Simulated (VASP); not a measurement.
Input of a VASP 6.6.1 run:

INCAR

```
SYSTEM = HClF2
PREC = Accurate
ENCUT = 520
EDIFF = 1E-6
ISMEAR = 0
SIGMA = 0.02
LREAL = .False.
LASPH = .True.
NELM = 60
ALGO = Normal
ISIF = 2
LWAVE = .False.
LCHARG = .False.
GGA = PE
IVDW = 12
NBANDS = 19
```

File KPOINTS:

```
regular mesh
0
Gamma
  12 12 6
  0 0 0
```

The input POSCAR:

```
HClF2
1.0
    3.8457856106      0.0000000000      0.0000000000
   -1.9228928053      3.3305480363      0.0000000000
    0.0000000000      0.0000000000      6.0550176888
H Cl F
1 1 2
Direct
    0.0000000000      0.0000000000      0.5000000000
    0.0000000000      0.0000000000      0.0000000000
    0.0000000000      0.0000000000      0.3128138992
    0.0000000000      0.0000000000      0.6871861008
```

Potentials or basis: VASP PAW PBE potentials, release 64 (H, Cl, F).

The run is started by

```sh
$ cat potpaw_PBE.64/H/POTCAR potpaw_PBE.64/Cl/POTCAR potpaw_PBE.64/F/POTCAR > POTCAR
$ mpirun -np 1 vasp_std > vasp.out
```

(1) What does it give for the largest force?

(2) Predict the dispersion energy per atom.

(3) What does it give for the band gap on the k mesh?

## Answers

(1) 0.082 eV/Å.

(2) -0.045 eV.

(3) 1.25 eV.

The PBE+D3(BJ) single point behind this (4 atoms in its input) took 41 s of wall time on one MPI rank of Intel Xeon 6975P-C (Granite Rapids). The host was shared with other jobs, which can slow a run.
